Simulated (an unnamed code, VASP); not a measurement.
## BiAu2 in VASP and in the unnamed code

Contents of POSCAR:

```
BiAu2
1.0
    0.0000000000      4.0525143938      4.0525143938
    4.0525143938      0.0000000000      4.0525143938
    4.0525143938      4.0525143938      0.0000000000
Bi Au
2 4
Direct
    0.0000000000      0.0000000000      0.0000000000
    0.2500000000      0.2500000000      0.2500000000
    0.6250000000      0.6250000000      0.6250000000
    0.1250000000      0.6250000000      0.6250000000
    0.6250000000      0.6250000000      0.1250000000
    0.6250000000      0.1250000000      0.6250000000
```

File INCAR.step1:

```
SYSTEM = BiAu2
ALGO     = Normal         ! electronic algorithm
EDIFF    = 1E-4           ! SCF threshold, eV
ENCUT    = 520            ! plane-wave cutoff, eV
GGA      = PE             ! functional
ISMEAR   = 0              ! smearing method
LASPH    = .True.         ! aspherical terms in the spheres
LCHARG   = .False.        ! write CHGCAR
LREAL    = .False.        ! projectors in reciprocal space
LWAVE    = .True.         ! write WAVECAR
NBANDS   = 46             ! bands
NELM     = 60             ! most SCF steps
PREC     = Accurate       ! precision mode
SIGMA    = 0.1            ! smearing width, eV
```

File INCAR.step2:

```
SYSTEM = BiAu2
ALGO     = Normal         ! electronic algorithm
EDIFF    = 1E-6           ! SCF threshold, eV
ENCUT    = 520            ! plane-wave cutoff, eV
ISIF     = 2              ! what is computed and relaxed
ISMEAR   = 0              ! smearing method
ISTART   = 1            
LASPH    = .True.         ! aspherical terms in the spheres
LCHARG   = .False.        ! write CHGCAR
LMIXTAU  = .True.       
LREAL    = .False.        ! projectors in reciprocal space
LWAVE    = .False.        ! write WAVECAR
METAGGA  = R2SCAN         ! meta-GGA
NBANDS   = 46             ! bands
NELM     = 60             ! most SCF steps
PREC     = Accurate       ! precision mode
SIGMA    = 0.1            ! smearing width, eV
```

File KPOINTS:

```
k-points
0
Gamma
  8 8 8
  0 0 0
```

Input for the unnamed code:

```yaml
crystal:
  lattice:
    - [0.0, 4.0525143938, 4.0525143938]
    - [4.0525143938, 0.0, 4.0525143938]
    - [4.0525143938, 4.0525143938, 0.0]
  atoms:
    - { symbol: Bi, position: [0.0, 0.0, 0.0] }
    - { symbol: Bi, position: [0.25, 0.25, 0.25] }
    - { symbol: Au, position: [0.625, 0.625, 0.625] }
    - { symbol: Au, position: [0.125, 0.625, 0.625] }
    - { symbol: Au, position: [0.625, 0.625, 0.125] }
    - { symbol: Au, position: [0.625, 0.125, 0.625] }
basis:
  ecutwfc: 500
kpoints:
  mp_grid: { grid: [8, 8, 8] }
hamiltonian:
  xc: r2scan
scf:
  occupations: { method: gaussian, width: 0.1 }
output:
  forces: true
  stress: true
  eigenvalues: true
```

Alike in both runs: task single point; functional r2SCAN; k mesh 8 × 8 × 8; occupations gaussian, width 0.1 eV; no spin polarisation.

```csv
,VASP,unnamed code
version,VASP 6.6.1,unnamed code
potentials or method,"VASP PAW PBE potentials, release 64 (Bi_d, Au)","scalar-relativistic, plane waves, PAW"
plane-wave cutoff (eV),520,500
valence electrons in the cell,74,106
```

```tsv
	VASP	unnamed code	unnamed code less VASP
gap on the k mesh at the Fermi level (eV)	none	none	-
pressure (GPa)	-3.0	-3.0	-0.06
```

VASP's potentials were made for PBE, not for r2SCAN. A gap of «none» marks a metal or a gap that the smearing closes. With one functional, cell and mesh, what is left measures potentials, basis and numerics. VASP's potentials hold 74 valence electrons a cell and the unnamed code's 106, so a difference there can come from the potentials and not from the codes.

Neither program's run includes spin-orbit coupling.

Cost of the runs:

|  | VASP | unnamed code |
| --- | --- | --- |
| wall time | not given | 13 s |
| run on | 1 core | 2 threads |
| processor | Intel Xeon 6975P-C (Granite Rapids) | Intel Xeon 6975P-C (Granite Rapids) |
| launch command | `mpirun -np 1 vasp_std > vasp.out` | `dft run input.yaml --threads 2 --pin off --max-ram 5120MiB --backend cpu --events-out ev --progress --plain --runs-dir out` |

Each time is that of a single run on a host shared with other jobs, which can slow it. A run may also have computed things that aren't shown. The unnamed code was a development build. These times show the scale of the cost.
